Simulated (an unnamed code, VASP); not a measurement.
# One calculation of O, two programs

The input INCAR:

```
SYSTEM = O
PREC = Accurate ; ENCUT = 600
EDIFF = 1E-6 ; ISMEAR = 0
SIGMA = 0.15 ; LREAL = .False.
LASPH = .True. ; NELM = 120
ALGO = Normal ; ISIF = 2
LWAVE = .False. ; LCHARG = .True.
GGA = PS ; LELF = .True.
LVHAR = .True. ; NBANDS = 13
GGA_COMPAT = .False.
```

Contents of KPOINTS:

```
regular mesh
0
Gamma
  20 20 20
  0 0 0
```

POSCAR

```
O
1.0
    0.0000000000      1.6319942902      4.4021844131
    1.6375895745      0.0000000000      4.4021844131
    1.6375895745      1.6319942902      0.0000000000
O
2
Direct
    0.0675080576      0.0675080576      0.9324919424
    0.9324919424      0.9324919424      0.0675080576
```

Input for the unnamed code:

```yaml
crystal:
  lattice:
    - [0.0, 1.6319942902, 4.4021844131]
    - [1.6375895745, 0.0, 4.4021844131]
    - [1.6375895745, 1.6319942902, 0.0]
  atoms:
    - { symbol: O, position: [0.0675080576, 0.0675080576, 0.9324919424] }
    - { symbol: O, position: [0.9324919424, 0.9324919424, 0.0675080576] }
basis:
  ecutwfc: 520.0
kpoints:
  mp_grid: { grid: [20, 20, 20] }
hamiltonian:
  xc: pbesol
scf:
  occupations: { method: gaussian, width: 0.15 }
output:
  forces: true
  stress: true
  eigenvalues: true
```

Alike in both runs: task single point; functional PBEsol; k mesh 20 × 20 × 20; occupations gaussian, width 0.15 eV; no spin polarisation.

|  | VASP | unnamed code |
| --- | --- | --- |
| version | VASP 6.6.1 | unnamed code |
| potentials or method | VASP PAW PBE potentials, release 64 (O) | scalar-relativistic, plane waves, PAW |
| plane-wave cutoff (eV) | 600 | 520 |
| valence electrons in the cell | 12 | 12 |

|  | VASP | unnamed code | unnamed code less VASP |
| --- | --- | --- | --- |
| gap on the k mesh at the Fermi level (eV) | none | none | - |
| pressure (GPa) | 8.8 | 4.6 | -4.18 |
| traceless stress, the component that is largest in VASP (GPa) | 14.36 | 5.41 | -8.952 |
| rms of the force components (eV/Å) | 1.689 | 0.708 | -0.9812 |

VASP's potentials were made for PBE, not for PBEsol. Atom by atom the forces differ by 0.981 eV/Å (rms over components). A gap of «none» marks a metal or a gap that the smearing closes.

Noted on VASP's run: the standard files for N, O and F lose accuracy on very short bonds; spin is off for a triplet molecule.

Time and hardware:

- unnamed code: 16 s of wall time on 1 thread of an Arm Neoverse V2, started by `dft run input.yaml --threads 1 --pin off --max-ram 2048MiB --backend cpu --events-out ev --progress --plain --runs-dir out`.

Each run was timed once on a host shared with other jobs, which can slow it. A run may also have computed things that aren't shown. The unnamed code was a development build.
